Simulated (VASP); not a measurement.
# Bi2Te3 (R3m) in VASP: single point with LDA

Aim: the single point of Bi2Te3 with LDA.

Program: VASP 6.6.1. These are calculated values, not measurements. Logs are shortened: lines on timing, memory, paths and dates and some standing lists are left out, and cuts for length are marked.

## 1. The cell of the first run

The structure is trigonal, space group R3m (No. 160). The conventional cell has a = 4.417 Å, b = 4.417 Å, c = 29.840 Å, α = 90.00°, β = 90.00°, γ = 120.00°. Bi (site symmetry 3m) has 3 Te at 3.03 Å and 3 Bi at 3.43 Å within 4.0 Å. Bi (site symmetry 3m) has 9 Te at 3.27 to 4.68 Å and 9 Bi at 3.43 to 4.42 Å within 4.7 Å. Te (site symmetry 3m) has 6 Te at 3.04 to 3.45 Å within 4.0 Å. Te (site symmetry 3m) has 3 Bi at 3.03 Å and 3 Te at 3.45 Å within 4.0 Å. Within 4.0 Å of Te (site symmetry 3m) lie 3 Te at 3.04 Å and 3 Bi at 3.27 Å.

## 2. Single point, LDA

The input, INCAR:

```
PREC = Accurate ; ENCUT = 500
EDIFF = 1E-6 ; ISMEAR = -1
SIGMA = 0.05 ; LREAL = False
LASPH = True ; NELM = 120
ALGO = Normal ; ISIF = 2
LWAVE = False ; LCHARG = True
LELF = True ; LVHAR = True
NBANDS = 32 ; GGA_COMPAT = False
```

The input, KPOINTS:

```
regular mesh
0
Gamma
  4 4 4
```

The input, POSCAR:

```
Bi2Te3
1.0
    2.2085000000      1.2750780000      9.9466670000
   -2.2085000000      1.2750780000      9.9466670000
    0.0000000000     -2.5501560000      9.9466670000
Bi Te
2 3
Direct
    0.1880000000      0.1880000000      0.1880000000
    0.5980000000      0.5980000000      0.5980000000
    0.3890000000      0.3890000000      0.3890000000
    0.8000000000      0.8000000000      0.8000000000
    0.0000000000      0.0000000000      0.0000000000
```

Potentials or basis: VASP PAW LDA potentials, release 64 (Bi_d, Te).

On the command line:

```
cat potpaw_LDA.64/Bi_d/POTCAR potpaw_LDA.64/Te/POTCAR > POTCAR
mpirun -np 1 vasp_std > vasp.out
```

OUTCAR:

```text
PREC = Accurate
   ENCUT = 500
   EDIFF = 1E-6
   ISMEAR = -1
   LREAL = False
   LASPH = True
   NELM = 120
   ISIF = 2

 ion  position               nearest neighbor table
   1  0.188  0.188  0.188-   4 3.03   4 3.03   4 3.03   2 3.43   2 3.43   2 3.43
   2  0.598  0.598  0.598-   5 3.27   5 3.27   5 3.27   1 3.43   1 3.43   1 3.43
   3  0.389  0.389  0.389-   5 3.04   5 3.04   5 3.04   4 3.45   4 3.45   4 3.45
   4  0.800  0.800  0.800-   1 3.03   1 3.03   1 3.03   3 3.45   3 3.45   3 3.45
   5  0.000  0.000  0.000-   3 3.04   3 3.04   3 3.04   2 3.27   2 3.27   2 3.27

  LATTYP: Found a trigonal (rhomboedric) cell.
 ALAT       =    10.2683728295
 COS(alpha) =     0.9074829993

  Lattice vectors:

 A1 = (   2.2085000000,   1.2750780000,   9.9466670000)
 A2 = (  -2.2085000000,   1.2750780000,   9.9466670000)
 A3 = (   0.0000000000,  -2.5501560000,   9.9466670000)

Analysis of symmetry for initial positions (statically):
=====================================================================
 Subroutine PRICEL returns:
 Original cell was already a primitive cell.

 Routine SETGRP: Setting up the symmetry group for a
 trigonal (rhombohedral) supercell.

 Subroutine GETGRP returns: Found  6 space group operations
 (whereof  6 operations were pure point group operations)
 out of a pool of 12 trial point group operations.

The static configuration has the point symmetry C_3v.

Analysis of symmetry for dynamics (positions and initial velocities):
=====================================================================
 Subroutine PRICEL returns:
 Original cell was already a primitive cell.

 Routine SETGRP: Setting up the symmetry group for a
 trigonal (rhombohedral) supercell.

 Subroutine GETGRP returns: Found  6 space group operations
 (whereof  6 operations were pure point group operations)
 out of a pool of 12 trial point group operations.

The dynamic configuration has the point symmetry C_3v.

 Subroutine INISYM returns: Found  6 space group operations
 (whereof  6 operations are pure point group operations),
 and found     1 'primitive' translations

----------------------------------------------------------------------------------------

                                     Primitive cell

  volume of cell :     168.0595

  direct lattice vectors                    reciprocal lattice vectors
     2.208500000  1.275078000  9.946667000     0.226398008  0.130710958  0.033512063
    -2.208500000  1.275078000  9.946667000    -0.226398008  0.130710958  0.033512063
     0.000000000 -2.550156000  9.946667000     0.000000000 -0.261421916  0.033512063

  length of vectors
    10.268372829 10.268372829 10.268372804     0.263561133  0.263561133  0.263561143

  position of ions in fractional coordinates (direct lattice)
     0.188000000  0.188000000  0.188000000
     0.598000000  0.598000000  0.598000000
     0.389000000  0.389000000  0.389000000
     0.800000000  0.800000000  0.800000000
     0.000000000  0.000000000  0.000000000

  ion indices of the primitive-cell ions
   primitive index   ion index
                 1           1
                 2           2
                 3           3
                 4           4
                 5           5

----------------------------------------------------------------------------------------

 KPOINTS: regular mesh

Automatic generation of k-mesh.
 Grid dimensions read from file:
 generate k-points for:    4    4    4

 Generating k-lattice:

  Cartesian coordinates                     Fractional coordinates (reciprocal lattice)
     0.056599502  0.032677739  0.008378016     0.250000000  0.000000000  0.000000000
    -0.056599502  0.032677739  0.008378016     0.000000000  0.250000000  0.000000000
     0.000000000 -0.065355479  0.008378016     0.000000000  0.000000000  0.250000000

  Length of vectors
     0.065890283  0.065890283  0.065890286

  Shift w.r.t. Gamma in fractional coordinates (k-lattice)
     0.000000000  0.000000000  0.000000000

 Subroutine IBZKPT returns following result:
 ===========================================

 Found     13 irreducible k-points:

 Following reciprocal coordinates:
            Coordinates               Weight
  0.000000  0.000000  0.000000      1.000000
  0.250000 -0.000000  0.000000      6.000000
  0.500000 -0.000000  0.000000      3.000000
  0.250000  0.250000  0.000000      6.000000
  0.500000  0.250000 -0.000000     12.000000
 -0.250000  0.250000  0.000000      6.000000
  0.500000  0.500000  0.000000      3.000000
  0.250000  0.250000  0.250000      2.000000
  0.500000  0.250000  0.250000      6.000000
 -0.250000  0.250000  0.250000      6.000000
  0.500000  0.500000  0.250000      6.000000
 -0.250000  0.500000  0.250000      6.000000
  0.500000  0.500000  0.500000      1.000000
   k-points           NKPTS =     13   k-points in BZ     NKDIM =     13   number of bands    NBANDS=     32
   number of dos      NEDOS =    301   number of ions     NIONS =      5
   total plane-waves  NPLWV = 512000
   dimension x,y,z NGX =    80 NGY =   80 NGZ =   80
   dimension x,y,z NGXF=   160 NGYF=  160 NGZF=  160
   ions per type =               2   3
   NGX,Y,Z   is equivalent  to a cutoff of  12.95, 12.95, 12.95 a.u.
   NGXF,Y,Z  is equivalent  to a cutoff of  25.90, 25.90, 25.90 a.u.
 SYSTEM =  unknown system
   PREC   = accura    normal or accurate (medium, high low for compatibility)
   ISTART =      0    job   : 0-new  1-cont  2-samecut
   ICHARG =      2    charge: 1-file 2-atom 10-const
   ISPIN  =      1    spin polarized calculation?
   LNONCOLLINEAR =      F non collinear calculations
   LSORBIT =      F    spin-orbit coupling
   LASPH  =      T    aspherical Exc in radial PAW
   ENCUT  =  500.0 eV  36.75 Ry    6.06 a.u.  18.72 18.72 18.72*2*pi/ulx,y,z
   NELM   =    120;   NELMIN=  2; NELMDL= -5     # of ELM steps
   EDIFF  = 0.1E-05   stopping-criterion for ELM
   LREAL  =      F    real-space projection
   EDIFFG = 0.1E-04   stopping-criterion for IOM
   NSW    =      0    number of steps for IOM
   IBRION =     -1    ionic relax: 0-MD 1-quasi-New 2-CG
   NFREE  =      0    steps in history (QN), initial steepest desc. (CG)
   ISIF   =      2    stress and relaxation
   ISYM   =      2    0-nonsym 1-usesym 2-fastsym
   POTIM  = 0.5000    time-step for ionic-motion
   TEBEG  =    0.0;   TEEND  =   0.0 temperature during run
   PSTRESS=    0.0 pullay stress
   NELECT =      48.0000    total number of electrons
   NUPDOWN=      -1.0000    fix difference up-down
   EMIN   =  10.00;   EMAX   =-10.00  energy-range for DOS
   EFERMI =   0.00;   METHOD = LEGACY
   ISMEAR =    -1;   SIGMA  =   0.05  broadening in eV -4-tet -1-fermi 0-gaus
   EFERMI_NEDOS =   21; number of points for ismear=-14 and -15
   IALGO  =     38    algorithm
   IMIX   =      4    mixing-type and parameters
     AMIX     =   0.40;   BMIX     =  1.00
     AMIX_MAG =   1.60;   BMIX_MAG =  1.00
  volume/ion in A,a.u.               =      33.61       226.82
  Fermi-wavevector in a.u.,A,eV,Ry     =   1.078121  2.037354 15.814668  1.162345
  Thomas-Fermi vector in A             =   2.214051
   LORBIT       =      0    0 simple, 1 ext, 2 COOP (PROOUT), +10 PAW based schemes
   GGA     = CA    functional components
   LHFCALC =     F    Hartree Fock is set to
   AEXX    =    0.0000 exact exchange contribution
   IVDW    =     0    specifies the selected vdW correction
   LEPSILON=     F    determine dielectric tensor
   LRPA    =     F    only Hartree local field effects (RPA)
 non-spin polarized calculation
  energy-cutoff  :      500.00
  volume of cell :      168.06
 maximum number of plane-waves:      4283
 NGX is ok and might be reduce to    80

 number of electron      48.0000001 magnetization

 Free energy of the ion-electron system (eV)
  ---------------------------------------------------
  ext. energy  EPLUGINS =         0.00000000
  ---------------------------------------------------
  free energy    TOTEN  =       -20.22715427 eV

  energy without entropy =      -20.20106321  energy(sigma->0) =      -20.21410874

 E-fermi :   6.1814     XC(G=0):  -9.6379

 val. band max:        6.1754389248   @ k =   0.5000   0.2500   0.2500
 cond. band min:       6.2053501476   @ k =  -0.2500   0.2500   0.0000
 fundamental gap:      0.0299112228
 Fermi energy:         6.1814070046

 k-point     1 :       0.0000    0.0000    0.0000
  band No.  band energies     occupation
      1     -16.8367      2.00000
      2     -16.8367      2.00000
      3     -16.8009      2.00000
      4     -16.8009      2.00000
      5     -16.7899      2.00000
      6     -16.2243      2.00000
[... 24 lines left out ...]
     31      10.8660      0.00000
     32      11.1269      0.00000

 k-point     2 :       0.2500   -0.0000    0.0000
  band No.  band energies     occupation
      1     -16.8386      2.00000
      2     -16.8308      2.00000
      3     -16.8032      2.00000
      4     -16.8004      2.00000
      5     -16.7858      2.00000
      6     -16.2265      2.00000
[... 24 lines left out ...]
     31       9.8656      0.00000
     32      11.5002      0.00000

 k-point     3 :       0.5000   -0.0000    0.0000
  band No.  band energies     occupation
      1     -16.8409      2.00000
      2     -16.8258      2.00000
      3     -16.8053      2.00000
      4     -16.7990      2.00000
      5     -16.7815      2.00000
      6     -16.2331      2.00000
[... 24 lines left out ...]
     31       9.7654      0.00000
     32      10.5160      0.00000

 k-point     4 :       0.2500    0.2500    0.0000
  band No.  band energies     occupation
      1     -16.8386      2.00000
      2     -16.8308      2.00000
      3     -16.8032      2.00000
      4     -16.8004      2.00000
      5     -16.7859      2.00000
      6     -16.2265      2.00000
[... 24 lines left out ...]
     31       9.8239      0.00000
     32      11.3814      0.00000

 k-point     5 :       0.5000    0.2500   -0.0000
  band No.  band energies     occupation
      1     -16.8387      2.00000
      2     -16.8275      2.00000
      3     -16.8038      2.00000
      4     -16.8005      2.00000
      5     -16.7820      2.00000
      6     -16.2303      2.00000
[... 24 lines left out ...]
     31      10.8236      0.00000
     32      11.0640      0.00000

 k-point     6 :      -0.2500    0.2500    0.0000
  band No.  band energies     occupation
      1     -16.8387      2.00000
      2     -16.8275      2.00000
      3     -16.8038      2.00000
      4     -16.8005      2.00000
      5     -16.7820      2.00000
      6     -16.2303      2.00000
[... 24 lines left out ...]
     31      10.7270      0.00000
     32      11.0193      0.00000

 k-point     7 :       0.5000    0.5000    0.0000
  band No.  band energies     occupation
      1     -16.8409      2.00000
      2     -16.8258      2.00000
      3     -16.8053      2.00000
      4     -16.7990      2.00000
      5     -16.7815      2.00000
      6     -16.2331      2.00000
[... 24 lines left out ...]
     31      10.9708      0.00000
     32      11.8099      0.00000

 k-point     8 :       0.2500    0.2500    0.2500
  band No.  band energies     occupation
      1     -16.8366      2.00000
      2     -16.8366      2.00000
      3     -16.8009      2.00000
      4     -16.8009      2.00000
      5     -16.7899      2.00000
      6     -16.2243      2.00000
[... 24 lines left out ...]
     31      10.8372      0.00000
     32      11.3690      0.00000

 k-point     9 :       0.5000    0.2500    0.2500
  band No.  band energies     occupation
      1     -16.8386      2.00000
      2     -16.8308      2.00000
      3     -16.8031      2.00000
      4     -16.8004      2.00000
      5     -16.7859      2.00000
      6     -16.2265      2.00000
[... 24 lines left out ...]
     31      10.1480      0.00000
     32      10.8381      0.00000

 k-point    10 :      -0.2500    0.2500    0.2500
  band No.  band energies     occupation
      1     -16.8409      2.00000
      2     -16.8258      2.00000
      3     -16.8054      2.00000
      4     -16.7990      2.00000
      5     -16.7815      2.00000
      6     -16.2331      2.00000
[... 24 lines left out ...]
     31      10.5028      0.00000
     32      10.7719      0.00000

 k-point    11 :       0.5000    0.5000    0.2500
  band No.  band energies     occupation
      1     -16.8386      2.00000
      2     -16.8308      2.00000
      3     -16.8031      2.00000
      4     -16.8004      2.00000
      5     -16.7859      2.00000
      6     -16.2265      2.00000
[... 24 lines left out ...]
     31      10.1633      0.00000
     32      10.7549      0.00000

 k-point    12 :      -0.2500    0.5000    0.2500
  band No.  band energies     occupation
      1     -16.8387      2.00000
      2     -16.8275      2.00000
      3     -16.8038      2.00000
      4     -16.8005      2.00000
      5     -16.7820      2.00000
      6     -16.2303      2.00000
[... 24 lines left out ...]
     31      10.8231      0.00000
     32      11.1401      0.00000

 k-point    13 :       0.5000    0.5000    0.5000
  band No.  band energies     occupation
      1     -16.8366      2.00000
      2     -16.8366      2.00000
      3     -16.8009      2.00000
      4     -16.8009      2.00000
      5     -16.7899      2.00000
      6     -16.2243      2.00000
[... 24 lines left out ...]
     31      10.8121      0.00000
     32      11.4287      0.00000

------------------------ aborting loop because EDIFF is reached ----------------------------------------

  FORCE on cell =-STRESS in cart. coord.  units (eV):
  Direction    XX          YY          ZZ          XY          YZ          ZX
  --------------------------------------------------------------------------------------
  -------------------------------------------------------------------------------------
  Total       -1.7761522     -1.7761520     -2.4112740      0.0000000      0.0000000      0.0000000
  in kB      -16.9327605    -16.9327587    -22.9876283      0.0000000      0.0000000      0.0000000
  external PRESSURE =     -18.9510492 kB  Pullay stress =       0.0000000 kB

 VOLUME and BASIS-vectors are now :
 -----------------------------------------------------------------------------
  energy-cutoff  :      500.00
  volume of cell :      168.06
      direct lattice vectors                 reciprocal lattice vectors
     2.208500000  1.275078000  9.946667000     0.226398008  0.130710958  0.033512063
    -2.208500000  1.275078000  9.946667000    -0.226398008  0.130710958  0.033512063
     0.000000000 -2.550156000  9.946667000     0.000000000 -0.261421916  0.033512063

 POSITION                                       TOTAL-FORCE (eV/Angst)
 -----------------------------------------------------------------------------------
      0.00000      0.00000      5.60992         0.000000      0.000000      0.801873
      0.00000      0.00000     17.84432         0.000000     -0.000000      0.505197
      0.00000      0.00000     11.60776         0.000000      0.000000      0.836292
      0.00000      0.00000     23.87200         0.000000      0.000000     -0.769503
      0.00000      0.00000      0.00000         0.000000      0.000000     -1.373859
 -----------------------------------------------------------------------------------
    total drift:                                0.000000      0.000001     -0.000029

  FREE ENERGIE OF THE ION-ELECTRON SYSTEM (eV)
  ---------------------------------------------------
  free  energy   TOTEN  =       -20.2271542731 eV

  energy  without entropy=      -20.2010632118  energy(sigma->0) =      -20.21410874
```

It took 5.5 min on 1 thread of Intel Xeon (Emerald Rapids), shared host; peak memory 0.65 GiB.

What came out:

```yaml
Free_energy: -20.2272 eV
Pressure: -1.9 GPa
Largest_force: 1.374 eV/Å
Band_gap_on_the_k_mesh: zero (bands 24 and 25 overlap by 0.11 eV)
```

Forces in eV/Å, atoms in the order of the input:
```
Bi   0.000  0.000  0.802
Bi   0.000  0.000  0.505
Te   0.000  0.000  0.836
Te   0.000  0.000 -0.770
Te   0.000  0.000 -1.374
```

Stress tensor (GPa, compression positive):
```
-1.69  0.00  0.00
 0.00 -1.69  0.00
 0.00  0.00 -2.30
```

Caveat: the k points lie up to 0.41 Å⁻¹ apart; spin-orbit coupling is left out, which moves the levels of the heavy elements; forces of over 1 eV/Å act on the atoms, so gaps and moduli don't describe the material at rest.

The gap in the log of VASP goes by the Fermi energy; the results here count the filled bands.